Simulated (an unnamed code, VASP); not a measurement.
**HfZr3S8 in VASP and in the unnamed code**

```
Zr Hf S
1.0
     3.67670    0.00000    0.00000
    -1.83835    3.18411    0.00000
     0.00000    0.00000   27.17304
Zr Hf S
3 1 8
Direct
  0.00000 0.00000 0.00000
  0.00000 0.00000 0.24934
  0.00000 0.00000 0.75066
  0.00000 0.00000 0.50000
  0.66667 0.33333 0.19589
  0.66667 0.33333 0.44719
  0.66667 0.33333 0.69722
  0.66667 0.33333 0.94655
  0.33333 0.66667 0.05345
  0.33333 0.66667 0.30278
  0.33333 0.66667 0.55281
  0.33333 0.66667 0.80411
```

Alike in both runs: functional PBE; k mesh 12 × 12 × 1; no spin polarisation.

The unnamed code relaxed the structure, and its values are those at the end. VASP's run is a single point on that final structure, the one shown.

```csv
,VASP,unnamed code
version,VASP 6.6.1,unnamed code
potentials or method,"VASP PAW PBE potentials, release 64 (Zr_sv, Hf_pv, S)","scalar-relativistic, plane waves, PAW"
plane-wave cutoff (eV),500,420
occupations,"gaussian, width 0.01 eV",fixed
valence electrons in the cell,94,110
```

```csv
,VASP,unnamed code,unnamed code less VASP
gap on the k mesh at the Fermi level (eV),1.12,1.12,+0.002
least direct gap on the mesh (eV),1.69,1.68,-0.005
pressure (GPa),-0.1,0.0,+0.15
rms of the force components (eV/Å),0.016,0.000,-0.0152
```

VASP's potentials hold 94 valence electrons a cell and the unnamed code's 110, so a difference there can come from the potentials and not from the codes.

Neither program's run includes spin-orbit coupling.

Run times:

|  | VASP | unnamed code |
| --- | --- | --- |
| wall time | not given | 187 s |
| run on | 1 core | 1 thread |
| processor | virtual AMD Turin | Intel Xeon Platinum 8259CL (Skylake/Cascade Lake) |
| launch command | `mpirun -np 1 vasp_std > vasp.out` | `dft run input.yaml --threads 1 --pin off --max-ram 2560MiB --backend cpu --events-out ev --progress --plain --runs-dir out` |

Each run was timed once on a host shared with other jobs, which can slow it. The unnamed code's time covers its whole relaxation, of 6 steps. The unnamed code was a development build. These times show the scale of the cost.
